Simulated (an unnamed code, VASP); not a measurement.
NbFe2N3 in VASP and in the unnamed code

```
CELL_PARAMETERS angstrom
4.87447 0.00000 0.00000
-2.43723 4.22141 0.00000
0.00000 0.00000 3.50928
ATOMIC_POSITIONS crystal
Nb 0.00000 0.00000 0.50000
Fe 0.33333 0.66667 0.00000
Fe 0.66667 0.33333 0.00000
N 0.50000 0.00000 0.00000
N 0.00000 0.50000 0.00000
N 0.50000 0.50000 0.00000
```

Alike in both runs: task single point; functional PBE; k mesh 6 × 6 × 6; occupations gaussian, width 0.1 eV; collinear spin.

|  | VASP | unnamed code |
| --- | --- | --- |
| version | VASP 6.6.1 | unnamed code |
| potentials or method | VASP PAW PBE potentials, release 64 (Nb_sv, Fe_sv, N) | scalar-relativistic, plane waves, PAW |
| plane-wave cutoff (eV) | 700 | 420 |
| valence electrons in the cell | 60 | 60 |

```csv
,VASP,unnamed code,unnamed code less VASP
gap on the k mesh at the Fermi level (eV),none,none,-
net moment per atom (μB),0.30,0.30,+0.001
size of the moment on the site where the two differ most (μB),1.48,1.53,+0.054
```

Site moments also hang on the region over which each program counts them. A gap of «none» marks a metal or a gap that the smearing closes.

Cost of the runs:

- unnamed code: 11 s of wall time on 1 thread of an Intel Xeon 6975P-C (Granite Rapids), started by `dft run input.yaml --threads 1 --pin off --max-ram 2560MiB --backend cpu --events-out ev --progress --plain --runs-dir out`.

Each run was timed once on a host shared with other jobs, which can slow it. A time includes anything else that the run computed. The unnamed code was a development build. These times show the scale of the cost.
